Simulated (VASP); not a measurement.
# Be: single point with PBE

Crystal: Be.

```xyz
2
Lattice="2.3321 0.0000 0.0000 -1.1661 2.0197 0.0000 0.0000 0.0000 3.6598" Properties=species:S:1:pos:R:3 pbc="T T T"
Be    0.0000    1.3464    0.9149
Be    1.1661    0.6732    2.7448
```

* Program: VASP 6.6.1
* Task: single point
* Functional: PBE
* Potentials or basis: VASP PAW PBE potentials, release 64 (Be)
* Cutoff: 600 eV
* k mesh: 21 × 21 × 12
* Occupations: methfessel-paxton, width 0.2 eV
* Spin: no spin polarisation
* Dipole correction: no
* Further INCAR settings: ALGO = Normal; EDIFF = 1e-06; NBANDS = 9

```json
{"Pressure": "-9.0 GPa", "Band gap on the k mesh": "zero (bands 2 and 3 overlap by 2.01 eV)"}
```

Levels at points of the mesh, in eV from the Fermi level:
```tsv
k point	band 1	band 2	band 3	band 4	band 5	band 6
(0.00, 0.00, 0.00)	-10.92	-4.15	0.85	14.84	14.84	17.53
(0.00, 0.00, 0.50)	-8.82	-8.82	10.07	10.07	16.38	16.38
```

Wall time 31 s on 1 thread of Intel Xeon 8481C (shared host), peak memory 0.17 GiB.

Caveat: the cell stands under tension.
